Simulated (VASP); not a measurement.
## In4Se5 (an interface model): single point with LDA

System: In4Se5 (an interface model).

```xyz
9
Lattice="3.9658 0.0000 0.0000 -1.9829 3.4345 0.0000 0.0000 0.0000 30.1100" Properties=species:S:1:pos:R:3 pbc="T T T"
Se    1.9829    1.1448    7.6461
Se    1.9829    1.1448   12.9252
Se    0.0000    0.0000   15.7248
Se    0.0000    2.2896   19.4727
Se    0.0000    0.0000   22.4371
In    0.0000    2.2896    8.9133
In    0.0000    2.2896   11.6535
In    0.0000    2.2896   16.9776
In    1.9829    1.1448   21.1198
```

```yaml
Program: VASP 6.6.1
Task: single point
Functional: LDA
Potentials_or_basis: VASP PAW LDA potentials, release 64 (Se, In_d)
Cutoff: 400 eV
k_mesh: 12 × 12 × 1
Occupations: gaussian, width 0.04 eV
Spin: no spin polarisation
Dipole_correction: yes
Further_INCAR_settings: ALGO = Normal; EDIFF = 1e-06; NBANDS = 51; NELMDL = -8
```

```
Largest force          : 0.031 eV/Å
Band gap on the k mesh : 0.46 eV (least direct gap 0.52 eV)
```

Forces in eV/Å, atoms in the order of the input:
```
Se   0.000  0.000 -0.031
Se   0.000  0.000  0.030
Se   0.000  0.000 -0.030
Se   0.000  0.000  0.003
Se   0.000  0.000  0.024
In   0.000  0.000  0.015
In   0.000  0.000 -0.015
In   0.000  0.000  0.005
In   0.000  0.000 -0.001
```

Levels at points of the mesh, in eV from the valence-band top:
| k point | band 37 | band 38 | band 39 | band 40 | band 41 | band 42 | band 43 | band 44 | band 45 | band 46 |
| --- | --- | --- | --- | --- | --- | --- | --- | --- | --- | --- |
| (0.00, 0.00, 0.00) | -0.73 | -0.43 | -0.43 | -0.07 | -0.07 | 0.46 | 1.38 | 1.91 | 2.09 | 3.47 |
| (0.50, 0.00, 0.00) | -2.30 | -1.89 | -1.79 | -0.85 | -0.20 | 1.07 | 1.28 | 1.73 | 2.05 | 2.57 |

It took 18 min on 1 thread of Oxide Virtual Turin-like Processor (shared host), peak memory 0.39 GiB.

Caveat: spin-orbit coupling is left out, which moves the levels of the heavy elements.
